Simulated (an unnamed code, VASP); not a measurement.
**Two plane-wave programs on W**

INCAR

```
PREC = Accurate ; ENCUT = 520
EDIFF = 1E-7 ; ISMEAR = 0
SIGMA = 0.15 ; LREAL = False
LASPH = True ; NELM = 80
ALGO = Fast ; ISIF = 2
LWAVE = False ; LCHARG = False
GGA = PS ; NBANDS = 13
```

Contents of KPOINTS:

```
regular mesh
0
Gamma
  20 20 20
```

Contents of POSCAR:

```
W
1.0
    0.0000000000      2.0300000000      1.9995500000
    2.0300000000      0.0000000000      1.9995500000
    2.0300000000      2.0300000000      0.0000000000
W
1
Direct
    0.0000000000      0.0000000000      0.0000000000
```

Input for the unnamed code:

```yaml
crystal:
  lattice:
    - [0.0, 2.03, 1.99955]
    - [2.03, 0.0, 1.99955]
    - [2.03, 2.03, 0.0]
  atoms:
    - { symbol: W, position: [0.0, 0.0, 0.0] }
basis:
  ecutwfc: 420
kpoints:
  mp_grid: { grid: [20, 20, 20] }
hamiltonian:
  xc: pbesol
scf:
  occupations: { method: gaussian, width: 0.15 }
output:
  forces: true
  stress: true
  eigenvalues: true
  write_density: true
  write_potential: true
  elf: true
  volumetric_format: npy
```

Change from the starting cell: strain +0.000 along x and y, -0.015 along z, atoms carried along.

Alike in both runs: task single point; functional PBEsol; k mesh 20 × 20 × 20; occupations gaussian, width 0.15 eV; no spin polarisation.

```csv
,VASP,unnamed code
version,VASP 6.6.1,unnamed code
potentials or method,"VASP PAW PBE potentials, release 64 (W_sv)","scalar-relativistic, plane waves, PAW"
plane-wave cutoff (eV),520,420
valence electrons in the cell,14,14
```

The unnamed code gave:

| Property | Result |
| --- | --- |
| gap on the k mesh at the Fermi level (eV) | none |
| pressure (GPa) | -8.7 |
| traceless stress, the component that is largest in VASP (GPa) | -3.52 |

Task: Estimate VASP's values.

Result: gap on the k mesh at the Fermi level (eV): none; pressure (GPa): -8.2; traceless stress, the component that is largest in VASP (GPa): -3.56.

VASP's potentials were made for PBE, not for PBEsol. A gap of «none» marks a metal or a gap that the smearing closes. The functional is the same, so the differences come from potentials, cutoffs and numerics.

Neither program's run includes spin-orbit coupling.

Run times:

|  | unnamed code | VASP |
| --- | --- | --- |
| wall time | 7.4 s | not given |
| run on | 1 thread | 1 core |
| processor | Arm Neoverse V2 | Intel Xeon Platinum 8259CL (Skylake/Cascade Lake) |
| launch command | `dft run input.yaml --threads 1 --pin off --max-ram 2560MiB --backend cpu --events-out ev --progress --plain --runs-dir out` | `mpirun -np 1 vasp_std > vasp.out` |

Each run was timed once on a host shared with other jobs, which can slow it. A run may also have computed things that aren't shown. The unnamed code was a development build. These times show the scale of the cost.
